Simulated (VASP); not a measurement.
ZnF2, 6 atoms in the cell. The structure is tetragonal, space group P4_2/mnm (No. 136). The conventional cell has a = 4.465 Å, b = 4.465 Å, c = 3.053 Å, α = 90.00°, β = 90.00°, γ = 90.00°. Within 2.5 Å of Zn (site symmetry mmm) lie 6 F at 1.91 to 1.97 Å. Within 2.5 Å of F (site symmetry m2m) lie 3 Zn at 1.91 to 1.97 Å and 1 F at 2.50 Å. 

```yaml
Program: VASP 6.6.1
Task: single point
Functional: r2SCAN
Potentials_or_basis: VASP PAW PBE potentials, release 64 (Zn, F)
Cutoff: 660 eV
k_mesh: 6 × 6 × 8
Occupations: gaussian, width 0.02 eV
Spin: no spin polarisation
Dipole_correction: no
Further_INCAR_settings: ALGO = Normal; EDIFF = 1e-06; NBANDS = 35
```

Potentials or basis: VASP PAW PBE potentials, release 64 (Zn, F).

Run with:

```sh
$ cat potpaw_PBE.64/Zn/POTCAR potpaw_PBE.64/F/POTCAR > POTCAR
$ cp INCAR.step1 INCAR
$ mpirun -np 1 vasp_std > vasp.out
$ cp INCAR.step2 INCAR
$ mpirun -np 1 vasp_std > vasp.out
```

Hardware: 1 thread of Oxide Virtual Turin-like Processor, on a shared host.

Task: Estimate the wall time of this run.

Result: Run time: 11 min on 1 thread of Oxide Virtual Turin-like Processor (shared host), peak memory 0.26 GiB. Counts: k points 50.
